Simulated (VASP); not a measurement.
A run of VASP 6.6.1:

Contents of INCAR:

```
SYSTEM = Cu3Au
PREC     = Accurate       ! precision mode
ENCUT    = 600            ! plane-wave cutoff, eV
EDIFF    = 1E-6           ! SCF threshold, eV
ISMEAR   = 0              ! smearing method
SIGMA    = 0.1            ! smearing width, eV
LREAL    = .FALSE.        ! projectors in reciprocal space
LASPH    = .TRUE.         ! aspherical terms in the spheres
NELM     = 200            ! most SCF steps
ALGO     = Normal         ! electronic algorithm
ISIF     = 2              ! what is computed and relaxed
LWAVE    = .FALSE.        ! write WAVECAR
LCHARG   = .TRUE.         ! write CHGCAR
LNONCOLLINEAR= .TRUE.         ! non-collinear magnetism
MAGMOM   = 0 0 0 0 0 0 0 0 0 0 0 0 ! initial moments
LORBIT   = 11             ! projections on sites
LSORBIT  = .TRUE.         ! spin-orbit coupling
GGA_COMPAT= .FALSE.      
LORBMOM  = .TRUE.       
LMAXMIX  = 4              ! l up to which the mixer works
GGA      = PE             ! functional
LVHAR    = .TRUE.       
NBANDS   = 58             ! bands
```

Contents of KPOINTS:

```
Automatic mesh
0
G
  12 12 12
  0 0 0
```

The input POSCAR:

```
Cu3Au
1.0
    3.7802773656      0.0000000000      0.0000000000
    0.0000000000      3.7802773656      0.0000000000
    0.0000000000      0.0000000000      3.7802773656
Cu Au
3 1
Direct
    0.0000000000      0.5000000000      0.5000000000
    0.5000000000      0.0000000000      0.5000000000
    0.5000000000      0.5000000000      0.0000000000
    0.0000000000      0.0000000000      0.0000000000
```

Potentials or basis: VASP PAW PBE potentials, release 64 (Cu, Au).

Launch:

```sh
$ cat potpaw_PBE.64/Cu/POTCAR potpaw_PBE.64/Au/POTCAR > POTCAR
$ mpirun -np 1 vasp_ncl > vasp.out
```

Hardware: 1 thread of Intel(R) Xeon(R) 6975P-C (Granite Rapids) (shared host).

**Question.** How long does it take, and how much memory?

**Answer.** Run time: 7.8 min on 1 thread of Intel(R) Xeon(R) 6975P-C (Granite Rapids) (shared host), peak memory 0.58 GiB. Counts: scf iterations 15, k points 84.
